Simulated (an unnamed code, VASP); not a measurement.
## Two plane-wave programs on Cs

```
CELL_PARAMETERS angstrom
5.25309 -3.47189 0.00000
5.25309 3.47189 0.00000
0.00000 0.00000 14.16272
ATOMIC_POSITIONS crystal
Cs 0.85000 0.15000 0.11700
Cs 0.65000 0.35000 0.61700
Cs 0.15000 0.85000 0.88300
Cs 0.35000 0.65000 0.38300
```

Alike in both runs: task single point; functional PBEsol; k mesh 4 × 4 × 2; occupations gaussian, width 0.1 eV; no spin polarisation.

|  | VASP | unnamed code |
| --- | --- | --- |
| version | VASP 6.6.1 | unnamed code |
| potentials or method | VASP PAW PBE potentials, release 64 (Cs_sv) | scalar-relativistic, plane waves, PAW |
| plane-wave cutoff (eV) | 520 | 420 |
| valence electrons in the cell | 36 | 36 |

|  | VASP | unnamed code | unnamed code less VASP |
| --- | --- | --- | --- |
| gap on the k mesh at the Fermi level (eV) | none | none | - |
| pressure (GPa) | -0.1 | -0.1 | +0.01 |
| traceless stress, the component that is largest in VASP (GPa) | 0.50 | 0.50 | -0.001 |
| rms of the force components (eV/Å) | 0.224 | 0.223 | -0.0011 |

VASP's potentials were made for PBE, not for PBEsol. Atom by atom the forces differ by 0.001 eV/Å (rms over components). A gap of «none» marks a metal or a gap that the smearing closes.

Spin-orbit coupling is off throughout.
